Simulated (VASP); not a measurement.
# Zr2F3 (R-3m) in VASP: notebook

The runs below take Zr2F3 through relaxation of cell and atoms, single point, with PBE.

Program: VASP 6.6.1. These are calculated values, not measurements. Logs are shortened: lines on timing, memory, paths and dates and some standing lists are left out, and cuts for length are marked.

### Step 1. The cell of the first run

Symmetry: R-3m, No. 166, trigonal system. The conventional cell has a = 4.630 Å, b = 4.630 Å, c = 11.211 Å, α = 90.00°, β = 90.00°, γ = 120.00°. Within 3.1 Å of Zr (site symmetry 3m) lie 9 F at 2.36 to 2.93 Å and 3 Zr at 2.68 Å. F (site symmetry 2/m) has 4 F at 2.32 Å and 6 Zr at 2.36 to 2.93 Å within 3.1 Å.

The cell was generated, and may not be a known phase.

### Step 2. Relaxation of cell and atoms, PBE

File INCAR:

```
SYSTEM = Zr2F3
  PREC = Accurate
  ENCUT = 600
  EDIFF = 1E-6
  ISMEAR = 0
  SIGMA = 0.1
  LREAL = .FALSE.
  LASPH = .TRUE.
  NELM = 80
  ALGO = Normal
  ISIF = 3
  LWAVE = .FALSE.
  LCHARG = .FALSE.
  GGA = PE
  IBRION = 2
  NSW = 90
  EDIFFG = -0.04
```

File KPOINTS:

```
regular mesh
0
G
  6 6 6
  0 0 0
```

File POSCAR:

```
Zr2F3
1.0
    2.3152289700      1.3366980700      3.7369480100
   -2.3152289700      1.3366980700      3.7369480100
    0.0000000000     -2.6733961400      3.7369480100
Zr F
2 3
Direct
    0.6598195500      0.6598195500      0.6598195500
    0.3401804500      0.3401804500      0.3401804500
    0.0000000000      0.0000000000      0.5000000000
    0.5000000000      0.0000000000      0.0000000000
    0.0000000000      0.5000000000      0.0000000000
```

Potentials or basis: VASP PAW PBE potentials, release 64 (Zr_sv, F).

The run is started by

```
$ cat potpaw_PBE.64/Zr_sv/POTCAR potpaw_PBE.64/F/POTCAR > POTCAR
$ mpirun -np 1 vasp_std > vasp.out
```

OUTCAR:

```text
SYSTEM = Zr2F3
   PREC = Accurate
   ENCUT = 600
   EDIFF = 1E-6
   ISMEAR = 0
   LREAL = .FALSE.
   LASPH = .TRUE.
   NELM = 80
   ISIF = 3
   GGA = PE
   IBRION = 2
   NSW = 90
   EDIFFG = -0.04

 ion  position               nearest neighbor table
   1  0.660  0.660  0.660-   4 2.36   5 2.36   3 2.36   2 2.68   2 2.68   2 2.68   2 3.58
   2  0.340  0.340  0.340-   4 2.36   5 2.36   3 2.36   1 2.68   1 2.68   1 2.68   1 3.58
   3  0.000  0.000  0.500-   1 2.36   2 2.36
   4  0.500  0.000  0.000-   1 2.36   2 2.36
   5  0.000  0.500  0.000-   1 2.36   2 2.36

  LATTYP: Found a trigonal (rhomboedric) cell.
 ALAT       =     4.5947608581
 COS(alpha) =     0.4922007369

  Lattice vectors:

 A1 = (   2.3152289700,   1.3366980700,   3.7369480100)
 A2 = (  -2.3152289700,   1.3366980700,   3.7369480100)
 A3 = (   0.0000000000,  -2.6733961400,   3.7369480100)

Analysis of symmetry for initial positions (statically):
=====================================================================
 Subroutine PRICEL returns:
 Original cell was already a primitive cell.

 Routine SETGRP: Setting up the symmetry group for a
 trigonal (rhombohedral) supercell.

 Subroutine GETGRP returns: Found 12 space group operations
 (whereof 12 operations were pure point group operations)
 out of a pool of 12 trial point group operations.

The static configuration has the point symmetry D_3d.

Analysis of symmetry for dynamics (positions and initial velocities):
=====================================================================
 Subroutine PRICEL returns:
 Original cell was already a primitive cell.

 Routine SETGRP: Setting up the symmetry group for a
 trigonal (rhombohedral) supercell.

 Subroutine GETGRP returns: Found 12 space group operations
 (whereof 12 operations were pure point group operations)
 out of a pool of 12 trial point group operations.

The dynamic configuration has the point symmetry D_3d.

 Subroutine INISYM returns: Found 12 space group operations
 (whereof 12 operations are pure point group operations),
 and found     1 'primitive' translations

----------------------------------------------------------------------------------------

                                     Primitive cell

  volume of cell :      69.3898

  direct lattice vectors                    reciprocal lattice vectors
     2.315228970  1.336698070  3.736948010     0.215961361  0.124685350  0.089199350
    -2.315228970  1.336698070  3.736948010    -0.215961361  0.124685350  0.089199350
     0.000000000 -2.673396140  3.736948010     0.000000000 -0.249370700  0.089199350

  length of vectors
     4.594760858  4.594760858  4.594760859     0.264843860  0.264843860  0.264843860

  position of ions in fractional coordinates (direct lattice)
     0.659819550  0.659819550  0.659819550
     0.340180450  0.340180450  0.340180450
     0.000000000  0.000000000  0.500000000
     0.500000000  1.000000000  0.000000000
     1.000000000  0.500000000  0.000000000

  ion indices of the primitive-cell ions
   primitive index   ion index
                 1           1
                 2           2
                 3           3
                 4           4
                 5           5

----------------------------------------------------------------------------------------

 KPOINTS: regular mesh

Automatic generation of k-mesh.
 Grid dimensions read from file:
 generate k-points for:    6    6    6

 Generating k-lattice:

  Cartesian coordinates                     Fractional coordinates (reciprocal lattice)
     0.035993560  0.020780892  0.014866558     0.166666667  0.000000000  0.000000000
    -0.035993560  0.020780892  0.014866558     0.000000000  0.166666667  0.000000000
     0.000000000 -0.041561783  0.014866558     0.000000000  0.000000000  0.166666667

  Length of vectors
     0.044140643  0.044140643  0.044140643

  Shift w.r.t. Gamma in fractional coordinates (k-lattice)
     0.000000000  0.000000000  0.000000000

 Subroutine IBZKPT returns following result:
 ===========================================

 Found     32 irreducible k-points:

 Following reciprocal coordinates:
            Coordinates               Weight
  0.000000  0.000000  0.000000      1.000000
  0.166667  0.000000 -0.000000      6.000000
  0.333333 -0.000000 -0.000000      6.000000
  0.500000  0.000000  0.000000      3.000000
  0.166667  0.166667 -0.000000      6.000000
  0.333333  0.166667 -0.000000     12.000000
[... 16 lines left out ...]
  0.500000  0.500000  0.166667      6.000000
 -0.333333  0.500000  0.166667     12.000000
 [... further k-points ...]
   k-points           NKPTS =     32   k-points in BZ     NKDIM =     32   number of bands    NBANDS=     27
   number of dos      NEDOS =    301   number of ions     NIONS =      5
   total plane-waves  NPLWV =  64000
   dimension x,y,z NGX =    40 NGY =   40 NGZ =   40
   dimension x,y,z NGXF=    80 NGYF=   80 NGZF=   80
   ions per type =               2   3
   NGX,Y,Z   is equivalent  to a cutoff of  14.47, 14.47, 14.47 a.u.
   NGXF,Y,Z  is equivalent  to a cutoff of  28.95, 28.95, 28.95 a.u.
 SYSTEM =  Zr2F3
   PREC   = accura    normal or accurate (medium, high low for compatibility)
   ISTART =      0    job   : 0-new  1-cont  2-samecut
   ICHARG =      2    charge: 1-file 2-atom 10-const
   ISPIN  =      1    spin polarized calculation?
   LNONCOLLINEAR =      F non collinear calculations
   LSORBIT =      F    spin-orbit coupling
   LASPH  =      T    aspherical Exc in radial PAW
   ENCUT  =  600.0 eV  44.10 Ry    6.64 a.u.   9.18  9.18  9.18*2*pi/ulx,y,z
   NELM   =     80;   NELMIN=  2; NELMDL= -5     # of ELM steps
   EDIFF  = 0.1E-05   stopping-criterion for ELM
   LREAL  =      F    real-space projection
   EDIFFG = -.4E-01   stopping-criterion for IOM
   NSW    =     90    number of steps for IOM
   IBRION =      2    ionic relax: 0-MD 1-quasi-New 2-CG
   NFREE  =      1    steps in history (QN), initial steepest desc. (CG)
   ISIF   =      3    stress and relaxation
   ISYM   =      2    0-nonsym 1-usesym 2-fastsym
   POTIM  = 0.5000    time-step for ionic-motion
   TEBEG  =    0.0;   TEEND  =   0.0 temperature during run
   PSTRESS=    0.0 pullay stress
   NELECT =      45.0000    total number of electrons
   NUPDOWN=      -1.0000    fix difference up-down
   EMIN   =  10.00;   EMAX   =-10.00  energy-range for DOS
   EFERMI =   0.00;   METHOD = LEGACY
   ISMEAR =     0;   SIGMA  =   0.10  broadening in eV -4-tet -1-fermi 0-gaus
   EFERMI_NEDOS =   21; number of points for ismear=-14 and -15
   IALGO  =     38    algorithm
   IMIX   =      4    mixing-type and parameters
     AMIX     =   0.40;   BMIX     =  1.00
     AMIX_MAG =   1.60;   BMIX_MAG =  1.00
  volume/ion in A,a.u.               =      13.88        93.65
  Fermi-wavevector in a.u.,A,eV,Ry     =   1.417035  2.677807 27.320325  2.007987
  Thomas-Fermi vector in A             =   2.538307
   LORBIT       =      0    0 simple, 1 ext, 2 COOP (PROOUT), +10 PAW based schemes
   GGA     = PE    functional components
   LHFCALC =     F    Hartree Fock is set to
   AEXX    =    0.0000 exact exchange contribution
   IVDW    =     0    specifies the selected vdW correction
   LEPSILON=     F    determine dielectric tensor
   LRPA    =     F    only Hartree local field effects (RPA)
 conjugate gradient relaxation of ions
 non-spin polarized calculation
 Gauss-broadening in eV      SIGMA  =   0.10
  energy-cutoff  :      600.00
  volume of cell :       69.39
 maximum number of plane-waves:      2330
 NGX is ok and might be reduce to    40

--------------------------------------- Ionic step        1  -------------------------------------------

 number of electron      45.0000011 magnetization

 Free energy of the ion-electron system (eV)
  ---------------------------------------------------
  ext. energy  EPLUGINS =         0.00000000
  ---------------------------------------------------
  free energy    TOTEN  =       -28.92410859 eV

  energy without entropy =      -28.90481059  energy(sigma->0) =      -28.91445959

------------------------ aborting loop because EDIFF is reached ----------------------------------------

  FORCE on cell =-STRESS in cart. coord.  units (eV):
  Direction    XX          YY          ZZ          XY          YZ          ZX
  --------------------------------------------------------------------------------------
  -------------------------------------------------------------------------------------
  Total        9.7712807      9.7712807     -8.9559105      0.0000000      0.0000000      0.0000000
  in kB      225.6142338    225.6142341   -206.7877224      0.0000000      0.0000000      0.0000000
  external PRESSURE =      81.4802485 kB  Pullay stress =       0.0000000 kB
[... 98 lines left out ...]
  FREE ENERGIE OF THE ION-ELECTRON SYSTEM (eV)
  ---------------------------------------------------
  free  energy   TOTEN  =       -30.8834703504 eV

  energy  without entropy=      -30.8522940632  energy(sigma->0) =      -30.86788221

[... ionic steps 4 to 7 ...]

--------------------------------------- Ionic step        8  -------------------------------------------

 number of electron      45.0000001 magnetization

 E-fermi :   6.4164     XC(G=0): -10.0267

 val. band max:        6.3981744043   @ k =   0.0000   0.0000   0.0000
 cond. band min:       6.4181113487   @ k =   0.3333   0.3333   0.1667
 fundamental gap:      0.0199369444
 Fermi energy:         6.4164447873

 k-point     1 :       0.0000    0.0000    0.0000
  band No.  band energies     occupation
      1     -43.3713      2.00000
      2     -43.2733      2.00000
      3     -21.8910      2.00000
      4     -21.8788      2.00000
      5     -21.8788      2.00000
      6     -21.3495      2.00000
[... 786 lines left out ...]
  energy  without entropy=      -30.9490224995  energy(sigma->0) =      -30.97348757

--------------------------------------- Ionic step       10  -------------------------------------------

 number of electron      45.0000002 magnetization

 Free energy of the ion-electron system (eV)
  ---------------------------------------------------
  ext. energy  EPLUGINS =         0.00000000
  ---------------------------------------------------
  free energy    TOTEN  =       -31.00241636 eV

  energy without entropy =      -30.95515387  energy(sigma->0) =      -30.97878512

 E-fermi :   6.2393     XC(G=0):  -9.9528

 val. band max:        6.2299713261   @ k =   0.0000   0.0000   0.0000
 cond. band min:       6.2427714264   @ k =   0.3333   0.3333   0.1667
 fundamental gap:      0.0128001003
 Fermi energy:         6.2392770336

 k-point     1 :       0.0000    0.0000    0.0000
  band No.  band energies     occupation
      1     -43.5774      2.00000
      2     -43.4853      2.00000
      3     -22.0433      2.00000
      4     -22.0409      2.00000
      5     -22.0409      2.00000
      6     -21.5548      2.00000
[... 743 lines left out ...]
  FREE ENERGIE OF THE ION-ELECTRON SYSTEM (eV)
  ---------------------------------------------------
  free  energy   TOTEN  =       -31.0024163610 eV

  energy  without entropy=      -30.9551538701  energy(sigma->0) =      -30.97878512

 reached required accuracy - stopping structural energy minimisation
```

Run time: 16 min. Hardware: 1 thread of Intel Xeon Platinum 8259CL at 2.50GHz (Skylake/Cascade Lake), shared host; peak memory 0.28 GiB.

Results:

| Item | Value |
| --- | --- |
| Free energy | -31.0024 eV |
| Relaxed volume | 16.66 Å³/atom |
| Relaxed cell | a = 4.495 Å, b = 4.495 Å, c = 4.495 Å, α = 75.39°, β = 75.39°, γ = 75.39° |
| Space group after relaxing (to 0.1 Å) | R-3m (No. 166) |
| Energy gained by relaxing | 415.7 meV/atom |
| Ionic steps | 10 |
| Pressure after relaxing | -0.1 GPa |
| Largest force after relaxing | 0.034 eV/Å |
| Band gap on the k mesh | zero (an odd number of electrons rules out a gap without spin polarisation) |

Forces on the atoms (eV/Å):
```
Zr   0.000  0.000  0.034
Zr   0.000  0.000 -0.034
F    0.000  0.000  0.000
F    0.000  0.000  0.000
F    0.000  0.000  0.000
```

Step by step:
| step | energy change (eV) | largest force (eV/Å) | pressure (GPa) | volume (Å³) |
| --- | --- | --- | --- | --- |
| 1 | 0.0000 | 1.1778 | 8.15 | 69.39 |
| 2 | -1.6868 | 1.2823 | 0.92 | 75.91 |
| 3 | -1.9594 | 1.0463 | 0.44 | 78.55 |
| 4 | -1.9394 | 1.0012 | 0.94 | 82.79 |
| 5 | -1.9964 | 0.9247 | 0.79 | 81.35 |
| 6 | -2.0069 | 0.9385 | 0.58 | 80.60 |
| 7 | -2.0706 | 0.0426 | 1.26 | 81.78 |
| 8 | -2.0722 | 0.1106 | 1.44 | 82.00 |
| 9 | -2.0738 | 0.1556 | -1.36 | 84.41 |
| 10 | -2.0783 | 0.0338 | -0.10 | 83.29 |

Final structure:
```
CELL_PARAMETERS angstrom
2.74847 1.58683 3.18289
-2.74847 1.58683 3.18289
0.00000 -3.17365 3.18289
ATOMIC_POSITIONS crystal
Zr 0.67700 0.67700 0.67700
Zr 0.32300 0.32300 0.32300
F 0.00000 0.00000 0.50000
F 0.50000 0.00000 0.00000
F 0.00000 0.50000 0.00000
```

Levels at points of the mesh, in eV from the Fermi level:
```
           k point  band 19  band 20  band 21  band 22  band 23  band 24  band 25  band 26
(0.00, 0.00, 0.00)    -5.82    -5.82    -2.05    -0.57    -0.01    -0.01     1.24     1.24
(0.50, 0.00, 0.00)    -6.70    -5.92    -0.34    -0.03     0.12     0.17     0.57     0.76
(0.50, 0.50, 0.00)    -6.42    -5.81    -0.52    -0.26    -0.10     0.26     0.73     1.60
(0.50, 0.50, 0.50)    -5.82    -5.82    -0.58     0.26     0.59     0.59     0.91     0.91
```

Caveat: the volume moved by over 15 % at a fixed basis, so the end points are rough; an odd number of electrons without spin polarisation forces a metal; a magnetic or distorted state may lie lower.

### Step 3. Single point, PBE

This run uses another cell than the first one, of 17.47 Å³/atom.

File INCAR:

```
  PREC = Accurate
  ENCUT = 520
  EDIFF = 1E-6
  ISMEAR = 0
  SIGMA = 0.1
  LREAL = F
  LASPH = T
  NELM = 100
  ALGO = Normal
  ISIF = 2
  LWAVE = F
  LCHARG = T
  GGA = PE
  LELF = T
  LVHAR = T
  NBANDS = 30
```

File KPOINTS:

```
regular mesh
0
Gamma
  12 12 12
```

File POSCAR:

```
Zr2F3
1.0
    3.5395777177      2.0435761481      2.0131697885
   -3.5395777177      2.0435761481      2.0131697885
    0.0000000000     -4.0871522962      2.0131697886
Zr F
2 3
Direct
    0.7351823252      0.7351823252      0.7351823252
    0.2648176748      0.2648176748      0.2648176748
    0.0000000000      0.0000000000      0.5000000000
    0.5000000000      0.0000000000      0.0000000000
    0.0000000000      0.5000000000      0.0000000000
```

Potentials or basis: VASP PAW PBE potentials, release 64 (Zr_sv, F).

The run is started by

```
$ cat potpaw_PBE.64/Zr_sv/POTCAR potpaw_PBE.64/F/POTCAR > POTCAR
$ mpirun -np 1 vasp_std > vasp.out
```

OUTCAR:

```text
PREC = Accurate
   ENCUT = 520
   EDIFF = 1E-6
   ISMEAR = 0
   LREAL = F
   LASPH = T
   NELM = 100
   ISIF = 2
   GGA = PE

 ion  position               nearest neighbor table
   1  0.735  0.735  0.735-   3 2.13   4 2.13   5 2.13   2 2.84   2 3.20
   2  0.265  0.265  0.265-   3 2.13   4 2.13   5 2.13   1 2.84   1 3.20
   3  0.000  0.000  0.500-   1 2.13   2 2.13
   4  0.500  0.000  0.000-   1 2.13   2 2.13
   5  0.000  0.500  0.000-   1 2.13   2 2.13
[... 996 lines left out ...]
  Direction    XX          YY          ZZ          XY          YZ          ZX
  --------------------------------------------------------------------------------------
  -------------------------------------------------------------------------------------
  Total        0.0383535      0.0383535     -0.0677320      0.0000000     -0.0000000     -0.0000000
  in kB        0.7033010      0.7033010     -1.2420262      0.0000000     -0.0000000     -0.0000000
  external PRESSURE =       0.0548586 kB  Pullay stress =       0.0000000 kB

 VOLUME and BASIS-vectors are now :
 -----------------------------------------------------------------------------
  energy-cutoff  :      520.00
  volume of cell :       87.37
      direct lattice vectors                 reciprocal lattice vectors
     3.539577718  2.043576148  2.013169788     0.141259789  0.081556377  0.165576364
    -3.539577718  2.043576148  2.013169788    -0.141259789  0.081556377  0.165576364
     0.000000000 -4.087152296  2.013169789     0.000000000 -0.163112754  0.165576364

 POSITION                                       TOTAL-FORCE (eV/Angst)
 -----------------------------------------------------------------------------------
      0.00000      0.00000      4.44014         0.000000     -0.000000     -0.018753
      0.00000      0.00000      1.59937         0.000000      0.000000      0.018753
      0.00000     -2.04358      1.00658         0.000000      0.000000     -0.000000
      1.76979      1.02179      1.00658         0.000000      0.000000     -0.000000
     -1.76979      1.02179      1.00658        -0.000000      0.000000     -0.000000
 -----------------------------------------------------------------------------------
    total drift:                               -0.000000     -0.000000      0.000000

  FREE ENERGIE OF THE ION-ELECTRON SYSTEM (eV)
  ---------------------------------------------------
  free  energy   TOTEN  =       -32.6356437443 eV

  energy  without entropy=      -32.6086380209  energy(sigma->0) =      -32.62214088
```

It took 10 min on 1 thread of Intel Xeon Platinum 8259CL at 2.50GHz (Skylake/Cascade Lake), shared host; peak memory 0.49 GiB.

Results:

```yaml
Free_energy: -32.6356 eV
Pressure: 0.0 GPa
Largest_force: 0.019 eV/Å
Band_gap_on_the_k_mesh: zero (an odd number of electrons rules out a gap without spin polarisation)
```

Forces on the atoms (eV/Å):
```
Zr   0.000  0.000 -0.019
Zr   0.000  0.000  0.019
F    0.000  0.000  0.000
F    0.000  0.000  0.000
F    0.000  0.000  0.000
```

Caveat: an odd number of electrons without spin polarisation forces a metal; a magnetic or distorted state may lie lower.
